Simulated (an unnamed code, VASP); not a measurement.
## W4C3: VASP beside the unnamed code

```
CELL_PARAMETERS angstrom
1.45288 2.51646 0.00000
-2.90576 0.00000 0.00000
0.00000 0.00000 29.44727
ATOMIC_POSITIONS crystal
W 0.00000 0.00000 0.20375
W 0.00000 0.00000 0.29849
W 0.00000 0.00000 0.39477
W 0.00000 0.00000 0.49051
C 0.66667 0.33333 0.24985
C 0.66667 0.33333 0.34695
C 0.66667 0.33333 0.44377
```

Alike in both runs: task single point; functional r2SCAN; dispersion rVV10; k mesh 15 × 15 × 1; occupations methfessel-paxton of order 1, width 0.1 eV; no spin polarisation.

|  | VASP | unnamed code |
| --- | --- | --- |
| version | VASP 6.6.1 | unnamed code |
| potentials or method | VASP PAW PBE potentials, release 64 (W_sv, C), cutoff 580 eV | scalar-relativistic, plane waves, PAW |
| valence electrons in the cell | 68 | 68 |

```tsv
	VASP	unnamed code	unnamed code less VASP
gap on the k mesh at the Fermi level (eV)	none	none	-
rms of the force components (eV/Å)	0.155	0.166	+0.0110
```

VASP's potentials were made for PBE, not for r2SCAN. A gap of «none» marks a metal or a gap that the smearing closes. The unnamed code's warnings: xc potential rough in thin density.

Neither program's run includes spin-orbit coupling.

Cost of the runs:

- unnamed code: 8.7 s of wall time on 4 threads of an AMD EPYC 9R45 (Zen 5), started by `dft run input.yaml --threads 4 --pin off --max-ram 10240MiB --backend cpu --events-out ev --progress --plain --runs-dir out`.

Each time is that of a single run on a shared host, so it is rough. A time includes anything else that the run computed. The unnamed code was a development build.
